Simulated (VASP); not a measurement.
Here is a VASP 6.6.1 calculation.

File INCAR:

```
PREC = Accurate ; ENCUT = 400
EDIFF = 1E-6 ; ISMEAR = 0
SIGMA = 0.04 ; LREAL = False
LASPH = True ; NELM = 120
ALGO = Normal ; ISIF = 2
LWAVE = False ; LCHARG = True
LDIPOL = True ; IDIPOL = 3
DIPOL = 0.5 0.5 0.359 ; GGA = PS
IVDW = 13 ; LELF = True
LVHAR = True ; LVACPOTAV = True
NBANDS = 20 ; GGA_COMPAT = False
NELMDL = -8
```

KPOINTS

```
regular mesh
0
Gamma
  12 12 1
```

Contents of POSCAR:

```
WS2
1.0
    3.2016172037      0.0000000000      0.0000000000
   -1.6008086019      2.7726818316      0.0000000000
    0.0000000000      0.0000000000     25.9400000000
S W
2 1
Direct
    0.6666666667      0.3333333333      0.2992439470
    0.6666666667      0.3333333333      0.4182943199
    0.3333333333      0.6666666667      0.3587944075
```

Potentials or basis: VASP PAW PBE potentials, release 64 (S, W_sv).

Launch:

```sh
$ cat potpaw_PBE.64/S/POTCAR potpaw_PBE.64/W_sv/POTCAR > POTCAR
$ mpirun -np 1 vasp_std > vasp.out
```

Task: Predict the band gap on the k mesh.

Result: 1.57 eV, indirect (least direct gap 1.69 eV).

Task: What does it give for the dispersion energy per atom?

Result: -0.168 eV.

Task: What does it give for the largest force?

Result: 0.045 eV/Å.

Forces in eV/Å, atoms in the order of the input:
```
S    0.000  0.000 -0.024
S    0.000  0.000  0.045
W    0.000  0.000 -0.021
```

Caveat: the PAW data sets were made with another functional, which shifts forces and pressure a little; spin-orbit coupling is left out, which moves the levels of the heavy elements.

The PBEsol+D4 single point behind this (3 atoms in its input) needed 72 s of wall time on one MPI rank of Intel Xeon Platinum 8375C (Ice Lake). The host was shared with other jobs.
